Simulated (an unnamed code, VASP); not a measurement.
**One calculation of SiC, two programs**

```
Si C
1.0
     3.01238    0.00000    0.00000
    -1.50619    2.60879    0.00000
     0.00000    0.00000    4.74991
Si C
2 2
Cartesian
  0.0000 1.7392 0.0069
  1.5062 0.8696 2.3818
  0.0000 1.7392 1.8218
  1.5062 0.8696 4.1968
```

Alike in both runs: functional LDA; k mesh 12 × 12 × 6; occupations gaussian, width 0.05 eV; no spin polarisation.

The unnamed code relaxed the structure, and its values are those at the end. VASP's run is a single point on that final structure, the one shown.

|  | VASP | unnamed code |
| --- | --- | --- |
| version | VASP 6.6.1 | unnamed code |
| potentials or method | VASP PAW LDA potentials, release 64 (Si, C), cutoff 520 eV | scalar-relativistic, plane waves, PAW |
| valence electrons in the cell | 16 | 16 |

VASP gave:

```
gap on the k mesh at the Fermi level (eV) : 1.97
least direct gap on the mesh (eV)         : 3.75
pressure (GPa)                            : 22.8
```

Question: What did the unnamed code give for the same quantities?

Answer: gap on the k mesh at the Fermi level (eV): 1.98; least direct gap on the mesh (eV): 3.76; pressure (GPa): 22.4.

LDA's correlation is that of Perdew and Zunger in VASP and of Perdew and Wang (1992) in the unnamed code. The unnamed code's warnings: stress scf threshold loose.

Time and hardware:

- unnamed code: 38 s of wall time on 1 thread of an Arm Neoverse N1, started by `dft run input.yaml --threads 1 --pin off --max-ram 2048MiB --backend cpu --events-out ev --progress --plain --runs-dir out`.

Each time is that of a single run on a host shared with other jobs, which can slow it. The unnamed code's time covers its whole relaxation, of 4 steps. The unnamed code was a development build.
